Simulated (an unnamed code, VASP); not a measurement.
## TiTe2 in VASP and in the unnamed code

The input INCAR:

```
SYSTEM = TiTe2
PREC = Accurate ; ENCUT = 520
EDIFF = 1E-6 ; ISMEAR = -1
SIGMA = 0.02 ; LREAL = .False.
LASPH = .True. ; NELM = 100
ALGO = Normal ; ISIF = 2
LWAVE = .False. ; LCHARG = .False.
GGA = PE ; NBANDS = 19
```

The input KPOINTS:

```
Automatic mesh
0
Gamma
  8 8 8
  0 0 0
```

The input POSCAR:

```
TiTe2
1.0
    1.8800618786      1.0854542317      6.8151507002
   -1.8800618786      1.0854542317      6.8151507002
    0.0000000000     -2.1709084634      6.8151507002
Ti Te
1 2
Direct
   -0.0003050364     -0.0003050364     -0.0003050364
    0.4191340043      0.4191340043      0.4191340043
    0.2478376988      0.2478376988      0.2478376988
```

Input for the unnamed code:

```yaml
crystal:
  lattice:
    - [1.8800618786, 1.0854542317, 6.8151507002]
    - [-1.8800618786, 1.0854542317, 6.8151507002]
    - [0.0, -2.1709084634, 6.8151507002]
  atoms:
    - { symbol: Ti, position: [-0.0003050364, -0.0003050364, -0.0003050364] }
    - { symbol: Te, position: [0.4191340043, 0.4191340043, 0.4191340043] }
    - { symbol: Te, position: [0.2478376988, 0.2478376988, 0.2478376988] }
kpoints:
  mp_grid: { grid: [8, 8, 8] }
  band_path:
    path:
      - [0.0, 0.0, 0.0]
      - [-0.5, -0.5, -0.5]
      - [-0.5, -0.1835781167, -0.8164218833]
      - [-0.1835781167, 0.1835781167, -0.5]
      - [0.0, 0.0, -0.5]
      - [0.0, 0.3417890583, -0.3417890583]
      - [-0.3417890583, 0.0, -0.6582109417]
      - [-0.5, 0.0, -0.5]
      - [0.125, 0.125, -0.375]
    npoints: 1
hamiltonian:
  xc: pbe
scf:
  occupations: { method: fermi_dirac, width: 0.02 }
  n_extra_bands: 4
output:
  forces: true
  stress: true
  eigenvalues: true
```

Alike in both runs: task single point; functional PBE; k mesh 8 × 8 × 8; occupations fermi-dirac, width 0.02 eV; no spin polarisation.

```csv
,VASP,unnamed code
version,VASP 6.6.1,unnamed code
potentials or method,"VASP PAW PBE potentials, release 64 (Ti_sv, Te)","plane waves, PAW"
plane-wave cutoff (eV),520,420
valence electrons in the cell,24,44
```

VASP gave:

- pressure (GPa): 1.0
- traceless stress, the component that is largest in VASP (GPa): 0.55
- rms of the force components (eV/Å): 0.075

Task: What did the unnamed code give for the same quantities?

Result: Pressure (GPa): 1.0; traceless stress, the component that is largest in VASP (GPa): 0.52; rms of the force components (eV/Å): 0.069.

Atom by atom the forces differ by 0.006 eV/Å (rms over components). VASP's potentials hold 24 valence electrons a cell and the unnamed code's 44, so a difference there can come from the potentials and not from the codes.

Spin-orbit coupling is off throughout.

Run times:

|  | VASP | unnamed code |
| --- | --- | --- |
| wall time | not given | 7.9 s |
| run on | 1 core | 2 threads |
| processor | Intel Xeon Platinum 8124M (Skylake/Cascade Lake) | Arm Neoverse V1 |
| launch command | `mpirun -np 1 vasp_std > vasp.out` | `dft run input.yaml --threads 2 --pin off --max-ram 2764MiB --backend cpu --events-out ev --progress --plain --runs-dir out` |

Each time is that of a single run on a shared host, so it is rough. A run may also have computed things that aren't shown. The unnamed code was a development build.
